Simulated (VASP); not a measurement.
Set up this calculation in VASP 6.6.1, as the native input.

* Task: single point
* Functional: PBE
* Potentials or basis: VASP PAW PBE potentials, release 64 (Ti_sv, N)
* Cutoff: 520 eV
* k mesh: 9 × 9 × 1
* Occupations: gaussian, width 0.1 eV
* Spin: collinear spin, ferromagnetic start
* Starting moments: [0.0, 0.0, 0.0, 0.0, 3.0] μB
* Dipole correction: yes
* Further INCAR settings: ALGO = Normal; EDIFF = 1e-06; NBANDS = 38; NELMDL = -8

The structure of Ti4N lies in POSCAR:

```
Ti4N
1.0
    2.9381632083      0.0000000000      0.0000000000
   -1.4690816042      2.5445239789      0.0000000000
    0.0000000000      0.0000000000     23.9042081460
Ti N
4 1
Direct
    0.6666666667      0.3333333333      0.1673345536
    0.3333333333      0.6666666667      0.2646074980
    0.6666666667      0.3333333333      0.3656904065
    0.3333333333      0.6666666667      0.4561627007
    1.0000000000      0.0000000000      0.5034347121
```

These files were run (other wordings do the same):

INCAR

```
SYSTEM = Ti4N
ALGO = Normal
DIPOL = 0.5 0.5 0.351
EDIFF = 1E-6
ENCUT = 520
GGA = PE
GGA_COMPAT = .FALSE.
IDIPOL = 3
ISIF = 2
ISMEAR = 0
ISPIN = 2
LASPH = .TRUE.
LCHARG = .FALSE.
LDIPOL = .TRUE.
LMAXMIX = 4
LORBIT = 11
LREAL = .FALSE.
LWAVE = .FALSE.
MAGMOM = 0 0 0 0 3
NBANDS = 38
NELM = 200
NELMDL = -8
PREC = Accurate
SIGMA = 0.1
```

KPOINTS

```
k-points
0
G
  9 9 1
  0 0 0
```

Potentials or basis: VASP PAW PBE potentials, release 64 (Ti_sv, N).

Launch:

```bash
$ cat potpaw_PBE.64/Ti_sv/POTCAR potpaw_PBE.64/N/POTCAR > POTCAR
$ mpirun -np 1 vasp_std > vasp.out
```

Results of the run:

| Item | Value |
| --- | --- |
| Largest force | 5.304 eV/Å |
| Band gap on the k mesh | zero (filled and empty bands overlap) |
| Net moment | -1.01 μB per cell |
| Site moments | Ti -0.64, +0.10, -0.04, +0.00; N -0.00 μB |
| Valence electrons inside the program's atomic spheres | Ti 10.19, 10.22, 10.29, 10.43; N 3.56 |

It took 11 min on 1 thread of Oxide Virtual Turin-like Processor, with other jobs on the host, peak memory 0.42 GiB.
